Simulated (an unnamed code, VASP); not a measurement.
## One calculation of PtS2, two programs

```xyz
3
Lattice="3.5420 0.0000 0.0000 -1.7710 3.0674 0.0000 0.0000 0.0000 20.4832" Properties=species:S:1:pos:R:3 pbc="T T T"
S     1.7710    1.0225    9.0000
S     0.0000    2.0450   11.4832
Pt    0.0000    0.0000   10.2416
```

Alike in both runs: task relaxation of the atoms; functional PBE; dispersion D3(BJ); k mesh 9 × 9 × 1; occupations gaussian, width 0.05 eV; no spin polarisation.

|  | VASP | unnamed code |
| --- | --- | --- |
| version | VASP 6.6.1 | unnamed code |
| potentials or method | VASP PAW PBE potentials, release 64 (S, Pt) | scalar-relativistic, plane waves, PAW |
| plane-wave cutoff (eV) | 520 | 420 |
| valence electrons in the cell | 22 | 30 |

```tsv
	VASP	unnamed code	unnamed code less VASP
gap on the k mesh at the Fermi level, each at its own relaxed structure (eV)	1.84	1.84	-0.004
```

VASP's potentials hold 22 valence electrons a cell and the unnamed code's 30, so a difference there can come from the potentials and not from the codes.

Spin-orbit coupling is off throughout.

How long it took:

- unnamed code: 9.6 s of wall time on 1 thread of an AMD EPYC 7R43 (Zen 3), started by `dft run input.yaml --threads 1 --pin off --max-ram 2211MiB --backend cpu --events-out ev --progress --plain --runs-dir out`.

Each run was timed once on a host shared with other jobs, which can slow it. The unnamed code's time covers its whole relaxation, of 2 steps. The unnamed code was a development build.
